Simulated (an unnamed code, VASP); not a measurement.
GeP5: VASP beside the unnamed code

File INCAR:

```
SYSTEM = GeP5
PREC = Accurate
ENCUT = 600
EDIFF = 1E-6
ISMEAR = 0
SIGMA = 0.1
LREAL = .FALSE.
LASPH = .TRUE.
NELM = 100
ALGO = Normal
ISIF = 3
LWAVE = .FALSE.
LCHARG = .FALSE.
GGA = PE
IBRION = 2
NSW = 100
EDIFFG = -0.01
```

File KPOINTS:

```
regular mesh
0
G
  10 10 10
  0 0 0
```

File POSCAR:

```
GeP5
1.0
    0.0000000000      3.6166458625      3.6166458625
    3.6166458625      0.0000000000      3.6166458625
    3.6166458625      3.6166458625      0.0000000000
Ge P
1 5
Direct
    0.0000000000      0.0000000000      0.0000000000
    0.2500000000      0.2500000000      0.2500000000
    0.6207768498      0.6207768498      0.6207768498
    0.1376694507      0.6207768498      0.6207768498
    0.6207768498      0.6207768498      0.1376694507
    0.6207768498      0.1376694507      0.6207768498
```

Input for the unnamed code:

```yaml
crystal:
  lattice:
    - [0.0, 3.6166458625, 3.6166458625]
    - [3.6166458625, 0.0, 3.6166458625]
    - [3.6166458625, 3.6166458625, 0.0]
  atoms:
    - { symbol: Ge, position: [0.0, 0.0, 0.0] }
    - { symbol: P, position: [0.25, 0.25, 0.25] }
    - { symbol: P, position: [0.6207768498, 0.6207768498, 0.6207768498] }
    - { symbol: P, position: [0.1376694507, 0.6207768498, 0.6207768498] }
    - { symbol: P, position: [0.6207768498, 0.6207768498, 0.1376694507] }
    - { symbol: P, position: [0.6207768498, 0.1376694507, 0.6207768498] }
basis:
  ecutwfc: 420
kpoints:
  mp_grid: { grid: [10, 10, 10] }
hamiltonian:
  xc: pbe
scf:
  occupations: { method: gaussian, width: 0.1 }
output:
  forces: true
  stress: true
  eigenvalues: true
relax:
  adjacent_minimum: "off"
  f_tol: 0.01
  max_steps: 80
  cell: { stress_tol: 0.05 }
```

Change from the starting cell: species swapped into the CaAu5 type (F-43m, No. 216).

Alike in both runs: task relaxation of cell and atoms; functional PBE; k mesh 10 × 10 × 10; occupations gaussian, width 0.1 eV; no spin polarisation.

|  | VASP | unnamed code |
| --- | --- | --- |
| version | VASP 6.6.1 | unnamed code |
| potentials or method | VASP PAW PBE potentials, release 64 (Ge_d, P) | scalar-relativistic, plane waves, PAW |
| plane-wave cutoff (eV) | 600 | 420 |
| valence electrons in the cell | 39 | 39 |

The unnamed code gave:

```
gap on the k mesh at the Fermi level, each at its own relaxed structure (eV)  : none
relaxed volume (Å³/atom)                                                      : 16.98
relaxed length of the cell vector where the two differ most in proportion (Å) : 5.242
```

Question: Which values does VASP return?

Answer: gap on the k mesh at the Fermi level, each at its own relaxed structure (eV): none; relaxed volume (Å³/atom): 17.11; relaxed length of the cell vector where the two differ most in proportion (Å): 5.256.

A gap of «none» marks a metal or a gap that the smearing closes.

How long it took:

|  | VASP | unnamed code |
| --- | --- | --- |
| wall time | not given | 158 s |
| run on | 1 core | 1 thread |
| processor | Intel Xeon 8259CL | Intel Xeon at 2.5 GHz (Skylake/Cascade Lake) |
| launch command | `mpirun -np 1 vasp_std > vasp.out` | `dft run input.yaml --threads 1 --pin off --max-ram 2560MiB --backend cpu --events-out ev --progress --plain --runs-dir out` |

Each time is that of a single run on a shared host, so it is rough. The unnamed code's time covers its whole relaxation, of 7 steps. The unnamed code was a development build. These times show the scale of the cost.
